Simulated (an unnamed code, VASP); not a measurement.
## TiAl3: VASP beside the unnamed code

Contents of INCAR:

```
  PREC = Accurate
  ENCUT = 520
  EDIFF = 1E-7
  ISMEAR = 0
  SIGMA = 0.15
  LREAL = False
  LASPH = True
  NELM = 60
  ALGO = Fast
  ISIF = 2
  LWAVE = False
  LCHARG = False
  GGA = PS
  NBANDS = 18
```

The input KPOINTS:

```
Automatic mesh
0
Gamma
  14 14 14
```

POSCAR

```
TiAl3
1.0
   -1.9075708801      1.9075708801      4.2765669297
    1.9075708801     -1.9075708801      4.2765669297
    1.9075708801      1.9075708801     -4.2765669297
Ti Al
1 3
Direct
    0.0000000000      0.0000000000      0.0000000000
    0.5000000000      0.5000000000      0.0000000000
    0.7500000000      0.2302628566      0.4802628566
    0.2500000000      0.7697371434      0.5197371434
```

Input for the unnamed code:

```yaml
crystal:
  lattice:
    - [-1.9075708801, 1.9075708801, 4.2765669297]
    - [1.9075708801, -1.9075708801, 4.2765669297]
    - [1.9075708801, 1.9075708801, -4.2765669297]
  atoms:
    - { symbol: Ti, position: [0.0, 0.0, 0.0] }
    - { symbol: Al, position: [0.5, 0.5, 0.0] }
    - { symbol: Al, position: [0.75, 0.2302628566, 0.4802628566] }
    - { symbol: Al, position: [0.25, 0.7697371434, 0.5197371434] }
basis:
  ecutwfc: 520.0
kpoints:
  mp_grid: { grid: [14, 14, 14] }
hamiltonian:
  xc: pbesol
  pseudopotentials: { kind: paw, paw: { folder: soft_1 } }
scf:
  occupations: { method: gaussian, width: 0.15 }
output:
  forces: true
  stress: true
  eigenvalues: true
  write_density: true
  write_potential: true
  elf: true
  volumetric_format: npy
```

Change from the starting cell: mode 9 frozen in at -0.075 Å, strain +e along z and -e/2 along x and y +0.0000.

Alike in both runs: task single point; functional PBEsol; k mesh 14 × 14 × 14; occupations gaussian, width 0.15 eV; no spin polarisation.

```csv
,VASP,unnamed code
version,VASP 6.6.1,unnamed code
potentials or method,"VASP PAW PBE potentials, release 64 (Ti_sv, Al)","scalar-relativistic, plane waves, PAW"
plane-wave cutoff (eV),520,520
valence electrons in the cell,21,21
```

|  | VASP | unnamed code | unnamed code less VASP |
| --- | --- | --- | --- |
| gap on the k mesh at the Fermi level (eV) | none | none | - |
| pressure (GPa) | 0.6 | 0.5 | -0.14 |
| traceless stress, the component that is largest in VASP (GPa) | 0.72 | 0.73 | +0.007 |
| rms of the force components (eV/Å) | 0.363 | 0.361 | -0.0021 |

VASP's potentials were made for PBE, not for PBEsol, and the unnamed code warns of the same on its side. Atom by atom the forces differ by 0.002 eV/Å (rms over components). A gap of «none» marks a metal or a gap that the smearing closes.

Time and hardware:

- unnamed code: 63 s of wall time on 2 threads of an Arm Neoverse N1, started by `dft run input.yaml --threads 2 --pin off --max-ram 4096MiB --backend cpu --events-out ev --progress --plain --runs-dir out`.

Each time is that of a single run on a shared host, so it is rough. A time includes anything else that the run computed. The unnamed code was a development build.
